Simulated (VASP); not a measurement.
# NaH6 (P1) in VASP: further runs

The runs below take NaH6 through relaxation of cell and atoms, single point, with PBE.

All numbers are computed with VASP 6.6.1; they aren't measurements. Logs are shortened: lines on timing, memory, paths and dates and some standing lists are left out, and cuts for length are marked.

### 1 The cell of the first run

The typed cell holds 7 atoms: a = 3.456 Å, b = 4.820 Å, c = 4.987 Å, α = 88.89°, β = 89.70°, γ = 88.51°.

### 2 Relaxation of cell and atoms, PBE

INCAR reads:

```
PREC = Accurate
ENCUT = 500
EDIFF = 1E-7
ISMEAR = 0
SIGMA = 0.1
LREAL = False
LASPH = True
NELM = 120
ALGO = Normal
ISIF = 3
LWAVE = False
LCHARG = False
GGA = PE
IBRION = 2
NSW = 90
EDIFFG = -0.04
GGA_COMPAT = False
NELMIN = 4
```

KPOINTS reads:

```
regular mesh
0
Gamma
  6 4 4
```

POSCAR reads:

```
NaH6
1.0
    3.4560870279      0.0000000000      0.0000000000
    0.1250320668      4.8182627758      0.0000000000
    0.0259839419      0.0961036344      4.9857303074
Na H
1 6
Direct
    0.4999953918      0.4845719186      0.4503743267
    0.5652429825      0.9382801209      0.1157661020
    0.4556561132      0.0744900805      0.0895860326
    0.9961381721      0.0682002108      0.4915948999
    0.9901863865      0.9028223449      0.4831999644
    0.9949584707      0.5193597744      0.0133824132
    0.9978224831      0.5122755498      0.8560962610
```

Potentials or basis: VASP PAW PBE potentials, release 64 (Na_pv, H).

On the command line:

```bash
> cat potpaw_PBE.64/Na_pv/POTCAR potpaw_PBE.64/H/POTCAR > POTCAR
> mpirun -np 1 vasp_std > vasp.out
```

OUTCAR:

```text
PREC = Accurate
   ENCUT = 500
   EDIFF = 1E-7
   ISMEAR = 0
   LREAL = False
   LASPH = True
   NELM = 120
   ISIF = 3
   GGA = PE
   IBRION = 2
   NSW = 90
   EDIFFG = -0.04
   NELMIN = 4

 ion  position               nearest neighbor table
   1  0.500  0.485  0.450-
   2  0.565  0.938  0.116-   3 0.76
   3  0.456  0.074  0.090-   2 0.76
   4  0.996  0.068  0.492-   5 0.80
   5  0.990  0.903  0.483-   4 0.80
   6  0.995  0.519  0.013-   7 0.79
   7  0.998  0.512  0.856-   6 0.79

  LATTYP: Found a triclinic cell.
 ALAT       =     6.0033382503
 B/A-ratio  =     0.5756942028
 C/A-ratio  =     0.8306585344
 COS(alpha) =     0.0052106235
 COS(beta)  =     0.0185758194
 COS(gamma) =     0.5965212929

  Lattice vectors:

 A1 = (  -3.5811190947,  -4.8182627758,   0.0000000000)
 A2 = (  -3.4560870279,   0.0000000000,   0.0000000000)
 A3 = (  -0.0259839419,  -0.0961036344,  -4.9857303074)

Analysis of symmetry for initial positions (statically):
=====================================================================
 Subroutine PRICEL returns:
 Original cell was already a primitive cell.

 Routine SETGRP: Setting up the symmetry group for a
 triclinic supercell.

 Subroutine GETGRP returns: Found  1 space group operations
 (whereof  1 operations were pure point group operations)
 out of a pool of  2 trial point group operations.

The static configuration has the point symmetry C_1 .

Analysis of symmetry for dynamics (positions and initial velocities):
=====================================================================
 Subroutine PRICEL returns:
 Original cell was already a primitive cell.

 Routine SETGRP: Setting up the symmetry group for a
 triclinic supercell.

 Subroutine GETGRP returns: Found  1 space group operations
 (whereof  1 operations were pure point group operations)
 out of a pool of  2 trial point group operations.

The dynamic configuration has the point symmetry C_1 .

 Subroutine INISYM returns: Found  1 space group operations
 (whereof  1 operations are pure point group operations),
 and found     1 'primitive' translations

----------------------------------------------------------------------------------------

                                     Primitive cell

  volume of cell :      83.0241

  direct lattice vectors                    reciprocal lattice vectors
     3.456087028  0.000000000  0.000000000     0.289344566 -0.007508380 -0.001363237
     0.125032067  4.818262776  0.000000000     0.000000000  0.207543683 -0.004000558
     0.025983942  0.096103634  4.985730307     0.000000000  0.000000000  0.200572421

  length of vectors
     3.456087028  4.819884770  4.986724152     0.289445179  0.207582236  0.200572421

  position of ions in fractional coordinates (direct lattice)
     0.499995392  0.484571919  0.450374327
     0.565242983  0.938280121  0.115766102
     0.455656113  0.074490080  0.089586033
     0.996138172  0.068200211  0.491594900
     0.990186386  0.902822345  0.483199964
     0.994958471  0.519359774  0.013382413
     0.997822483  0.512275550  0.856096261

  ion indices of the primitive-cell ions
   primitive index   ion index
                 1           1
                 2           2
                 3           3
                 4           4
                 5           5
                 6           6
                 7           7

----------------------------------------------------------------------------------------

 KPOINTS: regular mesh

Automatic generation of k-mesh.
 Grid dimensions read from file:
 generate k-points for:    6    4    4

 Generating k-lattice:

  Cartesian coordinates                     Fractional coordinates (reciprocal lattice)
     0.048224094 -0.001251397 -0.000227206     0.166666667  0.000000000  0.000000000
     0.000000000  0.051885921 -0.001000139     0.000000000  0.250000000 -0.000000000
     0.000000000  0.000000000  0.050143105     0.000000000  0.000000000  0.250000000

  Length of vectors
     0.048240863  0.051895559  0.050143105

  Shift w.r.t. Gamma in fractional coordinates (k-lattice)
     0.000000000  0.000000000  0.000000000

 Subroutine IBZKPT returns following result:
 ===========================================

 Found     52 irreducible k-points:

 Following reciprocal coordinates:
            Coordinates               Weight
  0.000000  0.000000  0.000000      1.000000
  0.166667 -0.000000 -0.000000      2.000000
  0.333333 -0.000000  0.000000      2.000000
  0.500000  0.000000 -0.000000      1.000000
  0.000000  0.250000  0.000000      2.000000
  0.166667  0.250000  0.000000      2.000000
[... 16 lines left out ...]
  0.333333  0.250000  0.250000      2.000000
  0.500000  0.250000  0.250000      2.000000
 [... further k-points ...]
   k-points           NKPTS =     52   k-points in BZ     NKDIM =     52   number of bands    NBANDS=     10
   number of dos      NEDOS =    301   number of ions     NIONS =      7
   total plane-waves  NPLWV =  36288
   dimension x,y,z NGX =    28 NGY =   36 NGZ =   36
   dimension x,y,z NGXF=    56 NGYF=   72 NGZF=   72
   ions per type =               1   6
   NGX,Y,Z   is equivalent  to a cutoff of  13.47, 12.42, 12.00 a.u.
   NGXF,Y,Z  is equivalent  to a cutoff of  26.94, 24.83, 24.00 a.u.
 SYSTEM =  unknown system
   PREC   = accura    normal or accurate (medium, high low for compatibility)
   ISTART =      0    job   : 0-new  1-cont  2-samecut
   ICHARG =      2    charge: 1-file 2-atom 10-const
   ISPIN  =      1    spin polarized calculation?
   LNONCOLLINEAR =      F non collinear calculations
   LSORBIT =      F    spin-orbit coupling
   LASPH  =      T    aspherical Exc in radial PAW
   ENCUT  =  500.0 eV  36.75 Ry    6.06 a.u.   6.30  8.79  9.09*2*pi/ulx,y,z
   NELM   =    120;   NELMIN=  4; NELMDL= -5     # of ELM steps
   EDIFF  = 0.1E-06   stopping-criterion for ELM
   LREAL  =      F    real-space projection
   EDIFFG = -.4E-01   stopping-criterion for IOM
   NSW    =     90    number of steps for IOM
   IBRION =      2    ionic relax: 0-MD 1-quasi-New 2-CG
   NFREE  =      1    steps in history (QN), initial steepest desc. (CG)
   ISIF   =      3    stress and relaxation
   ISYM   =      2    0-nonsym 1-usesym 2-fastsym
   POTIM  = 0.5000    time-step for ionic-motion
   TEBEG  =    0.0;   TEEND  =   0.0 temperature during run
   PSTRESS=    0.0 pullay stress
   NELECT =      13.0000    total number of electrons
   NUPDOWN=      -1.0000    fix difference up-down
   EMIN   =  10.00;   EMAX   =-10.00  energy-range for DOS
   EFERMI =   0.00;   METHOD = LEGACY
   ISMEAR =     0;   SIGMA  =   0.10  broadening in eV -4-tet -1-fermi 0-gaus
   EFERMI_NEDOS =   21; number of points for ismear=-14 and -15
   IALGO  =     38    algorithm
   IMIX   =      4    mixing-type and parameters
     AMIX     =   0.40;   BMIX     =  1.00
     AMIX_MAG =   1.60;   BMIX_MAG =  1.00
  volume/ion in A,a.u.               =      11.86        80.04
  Fermi-wavevector in a.u.,A,eV,Ry     =   0.882378  1.667453 10.593371  0.778591
  Thomas-Fermi vector in A             =   2.003001
   LORBIT       =      0    0 simple, 1 ext, 2 COOP (PROOUT), +10 PAW based schemes
   GGA     = PE    functional components
   LHFCALC =     F    Hartree Fock is set to
   AEXX    =    0.0000 exact exchange contribution
   IVDW    =     0    specifies the selected vdW correction
   LEPSILON=     F    determine dielectric tensor
   LRPA    =     F    only Hartree local field effects (RPA)
 conjugate gradient relaxation of ions
 non-spin polarized calculation
 Gauss-broadening in eV      SIGMA  =   0.10
  energy-cutoff  :      500.00
  volume of cell :       83.02
 maximum number of plane-waves:      2123
 NGX is ok and might be reduce to    28
   NGX = 13   NGY = 17   NGZ = 19

--------------------------------------- Ionic step        1  -------------------------------------------

 number of electron      12.9999988 magnetization

 Free energy of the ion-electron system (eV)
  ---------------------------------------------------
  ext. energy  EPLUGINS =         0.00000000
  ---------------------------------------------------
  free energy    TOTEN  =       -20.84332612 eV

  energy without entropy =      -20.83657415  energy(sigma->0) =      -20.83995013

------------------------ aborting loop because EDIFF is reached ----------------------------------------

  FORCE on cell =-STRESS in cart. coord.  units (eV):
  Direction    XX          YY          ZZ          XY          YZ          ZX
  --------------------------------------------------------------------------------------
  -------------------------------------------------------------------------------------
  Total        0.0262226      0.6510740      0.8231308      0.0433409      0.0563265      0.0010205
  in kB        0.5060380     12.5642619     15.8845706      0.8363822      1.0869748      0.0196939
  external PRESSURE =       9.6516235 kB  Pullay stress =       0.0000000 kB
[... 104 lines left out ...]
  FREE ENERGIE OF THE ION-ELECTRON SYSTEM (eV)
  ---------------------------------------------------
  free  energy   TOTEN  =       -20.8508436669 eV

  energy  without entropy=      -20.8442011739  energy(sigma->0) =      -20.84752242

 E-fermi :   0.1417     XC(G=0):  -6.1688

 val. band max:        0.0936840668   @ k =   0.1667   0.2500   0.0000
 cond. band min:       0.1421050405   @ k =   0.1667  -0.0000   0.5000
 fundamental gap:      0.0484209736
 Fermi energy:         0.1417339647

 k-point     1 :       0.0000    0.0000    0.0000
  band No.  band energies     occupation
      1     -25.5132      2.00000
      2     -25.5011      2.00000
      3     -25.4396      2.00000
      4      -9.3878      2.00000
      5      -7.7762      2.00000
      6      -7.2480      2.00000
      7       0.8814      0.00000
      8       1.4242      0.00000
      9       1.6939      0.00000
     10       4.8692      0.00000
[... 287 lines left out ...]
 k-point    24 :       0.5000    0.2500    0.2500
  band No.  band energies     occupation
      1     -25.5089      2.00000
      2     -25.4969      2.00000
      3     -25.4810      2.00000
      4      -8.0441      2.00000
      5      -7.9016      2.00000
      6      -7.5039      2.00000
      7       1.0779      0.00000
      8       1.5787      0.00000
      9       2.7100      0.00000
     10       3.4858      0.00000

 [... further k-points ...]

[... ionic steps 4 to 26 ...]

--------------------------------------- Ionic step       27  -------------------------------------------

 number of electron      12.9999994 magnetization

------------------------ aborting loop because EDIFF is reached ----------------------------------------
[... 77 lines left out ...]
--------------------------------------- Ionic step       29  -------------------------------------------

 number of electron      12.9999995 magnetization

 Free energy of the ion-electron system (eV)
  ---------------------------------------------------
  ext. energy  EPLUGINS =         0.00000000
  ---------------------------------------------------
  free energy    TOTEN  =       -20.94060154 eV

  energy without entropy =      -20.93743397  energy(sigma->0) =      -20.93901775

 E-fermi :  -0.3636     XC(G=0):  -5.8060

 val. band max:       -0.3791214901   @ k =  -0.3333   0.2500   0.5000
 cond. band min:      -0.2693459357   @ k =   0.3333   0.2500   0.5000
 fundamental gap:      0.1097755544
 Fermi energy:        -0.3636342623

 k-point     1 :       0.0000    0.0000    0.0000
  band No.  band energies     occupation
      1     -25.9039      2.00000
      2     -25.8982      2.00000
      3     -25.8443      2.00000
      4      -9.3767      2.00000
      5      -8.2993      2.00000
      6      -7.7430      2.00000
      7       0.2981      0.00000
      8       0.4462      0.00000
      9       0.7745      0.00000
     10       3.7426      0.00000
[... 333 lines left out ...]
  FREE ENERGIE OF THE ION-ELECTRON SYSTEM (eV)
  ---------------------------------------------------
  free  energy   TOTEN  =       -20.9406015381 eV

  energy  without entropy=      -20.9374339651  energy(sigma->0) =      -20.93901775

 reached required accuracy - stopping structural energy minimisation
```

It took 15 min on 1 thread of Intel Xeon 8481C, shared host; peak memory 0.2 GiB.

Results:

```yaml
Free_energy: -20.9406 eV
Relaxed_volume: 14.68 Å³/atom
Relaxed_cell: a = 3.294 Å, b = 5.394 Å, c = 5.792 Å, α = 87.68°, β = 89.89°, γ = 87.57°
Space_group_after_relaxing_to_0.1_Å: P1 (No. 1)
Energy_gained_by_relaxing: 13.9 meV/atom
Ionic_steps: 29
Pressure_after_relaxing: 0.0 GPa
Largest_force_after_relaxing: 0.033 eV/Å
Band_gap_on_the_k_mesh: zero (an odd number of electrons rules out a gap without spin polarisation)
```

Forces in eV/Å, atoms in the order of the input:
```
Na   0.001  0.011 -0.024
H   -0.005 -0.015  0.008
H    0.002  0.019  0.011
H    0.004  0.019  0.004
H   -0.002 -0.032  0.007
H   -0.001 -0.004 -0.002
H    0.000  0.003 -0.003
```

Stress tensor (GPa, compression positive):
```
-0.04 -0.03  0.00
-0.03  0.01  0.00
 0.00  0.00 -0.10
```

The path:
```tsv
step	energy change (eV)	largest force (eV/Å)	pressure (GPa)	volume (Å³)
1	0.0000	0.0804	0.97	83.02
2	-0.0060	0.1669	0.58	83.88
3	-0.0075	0.3360	0.25	84.64
4	-0.0096	0.3420	0.24	84.89
5	-0.0157	0.3603	0.22	85.63
6	-0.0266	0.3976	0.18	87.13
7	-0.0437	0.4737	0.12	90.17
8	-0.0581	0.7219	0.06	96.39
9	-0.0643	0.6012	0.02	97.25
10	-0.0778	0.3837	-0.09	99.86
11	-0.0809	0.4183	-0.23	105.17
12	-0.0836	0.2143	-0.18	102.97
13	-0.0850	0.1204	-0.17	103.22
14	-0.0858	0.0744	-0.16	103.61
15	-0.0862	0.0552	-0.16	103.61
16	-0.0869	0.0933	-0.15	103.62
17	-0.0871	0.2760	-0.14	103.63
18	-0.0873	0.2020	-0.15	103.63
19	-0.0875	0.1955	-0.15	103.62
20	-0.0881	0.1756	-0.16	103.60
21	-0.0892	0.1391	-0.17	103.56
22	-0.0910	0.1902	-0.20	103.48
23	-0.0926	0.2932	-0.25	103.31
24	-0.0935	0.2555	-0.24	103.25
25	-0.0957	0.1385	-0.17	103.06
26	-0.0968	0.1286	-0.03	102.67
27	-0.0970	0.1065	-0.06	102.78
28	-0.0972	0.0415	-0.05	102.75
29	-0.0973	0.0325	-0.04	102.73
```

Final structure:
```cif
data_structure
_symmetry_space_group_name_H-M 'P 1'
_symmetry_Int_Tables_number 1
_cell_length_a 3.2940
_cell_length_b 5.3937
_cell_length_c 5.7919
_cell_angle_alpha 87.682
_cell_angle_beta 89.887
_cell_angle_gamma 87.569
_cell_volume 102.73
loop_
_atom_site_label
_atom_site_type_symbol
_atom_site_fract_x
_atom_site_fract_y
_atom_site_fract_z
_atom_site_occupancy
Na1 Na 0.49484 0.48139 0.44615 1
H1 H 0.54632 0.93916 0.11030 1
H2 H 0.46664 0.07270 0.09633 1
H3 H 0.99872 0.06084 0.49459 1
H4 H 0.99853 0.91616 0.49009 1
H5 H 0.99776 0.51660 0.99784 1
H6 H 0.99720 0.51315 0.86472 1
```

Caveat: the volume moved by over 15 % at a fixed basis, so the end points are rough; an odd number of electrons without spin polarisation forces a metal; a magnetic or distorted state may lie lower.

### 3 Single point, PBE

INCAR reads:

```
SYSTEM = NaH6
PREC = Accurate
ENCUT = 500
EDIFF = 1E-6
ISMEAR = 0
SIGMA = 0.1
LREAL = .FALSE.
LASPH = .TRUE.
NELM = 120
ALGO = Normal
ISIF = 2
LWAVE = .FALSE.
LCHARG = .FALSE.
GGA = PE
NBANDS = 16
GGA_COMPAT = .FALSE.
```

KPOINTS reads:

```
Automatic mesh
0
G
  6 4 4
  0 0 0
```

POSCAR is that of step 2.

Potentials or basis: VASP PAW PBE potentials, release 64 (Na_pv, H).

On the command line:

```bash
> cat potpaw_PBE.64/Na_pv/POTCAR potpaw_PBE.64/H/POTCAR > POTCAR
> mpirun -np 1 vasp_std > vasp.out
```

It took 53 s on 1 thread of Intel Xeon 8481C, shared host; peak memory 0.2 GiB.

It converged, with:

```yaml
Free_energy: -20.8433 eV
Pressure: 1.0 GPa
Largest_force: 0.081 eV/Å
Band_gap_on_the_k_mesh: zero (an odd number of electrons rules out a gap without spin polarisation)
```

Forces on the atoms (eV/Å):
```
Na  -0.014 -0.019  0.004
H   -0.008 -0.045 -0.018
H   -0.009  0.038  0.003
H    0.019  0.074  0.026
H    0.007 -0.040  0.011
H    0.005 -0.003  0.001
H    0.000 -0.004 -0.027
```

Stress tensor (GPa, compression positive):
```
0.05 0.08 0.00
0.08 1.26 0.11
0.00 0.11 1.59
```

Levels at points of the mesh, in eV from the Fermi level:
| k point | band 2 | band 3 | band 4 | band 5 | band 6 | band 7 | band 8 | band 9 | band 10 | band 11 |
| --- | --- | --- | --- | --- | --- | --- | --- | --- | --- | --- |
| (0.00, 0.00, 0.00) | -25.71 | -25.64 | -9.94 | -8.05 | -7.49 | 0.70 | 1.37 | 1.89 | 5.02 | 5.19 |
| (0.50, 0.00, 0.00) | -25.70 | -25.68 | -8.68 | -8.31 | -7.66 | 1.37 | 2.27 | 2.73 | 3.78 | 4.18 |
| (0.00, 0.50, 0.00) | -25.71 | -25.64 | -9.39 | -8.72 | -7.45 | -0.64 | 1.37 | 3.13 | 5.26 | 5.71 |
| (0.50, 0.50, 0.00) | -25.70 | -25.68 | -8.40 | -8.14 | -8.05 | 0.65 | 1.32 | 2.99 | 3.37 | 3.51 |
| (0.00, 0.00, 0.50) | -25.71 | -25.64 | -9.44 | -8.77 | -7.36 | -0.19 | 1.51 | 2.85 | 4.21 | 6.32 |
| (0.50, 0.00, 0.50) | -25.70 | -25.68 | -8.32 | -8.31 | -8.01 | 1.13 | 1.40 | 3.06 | 3.36 | 3.49 |
| (0.00, 0.50, 0.50) | -25.71 | -25.64 | -9.13 | -8.60 | -7.84 | -2.05 | 3.03 | 3.59 | 5.63 | 5.85 |
| (0.50, 0.50, 0.50) | -25.70 | -25.68 | -8.32 | -8.15 | -8.00 | -0.13 | 1.39 | 2.41 | 2.50 | 3.27 |

Caveat: an odd number of electrons without spin polarisation forces a metal; a magnetic or distorted state may lie lower.

The gap in the log of VASP goes by the Fermi energy; the results here count the filled bands.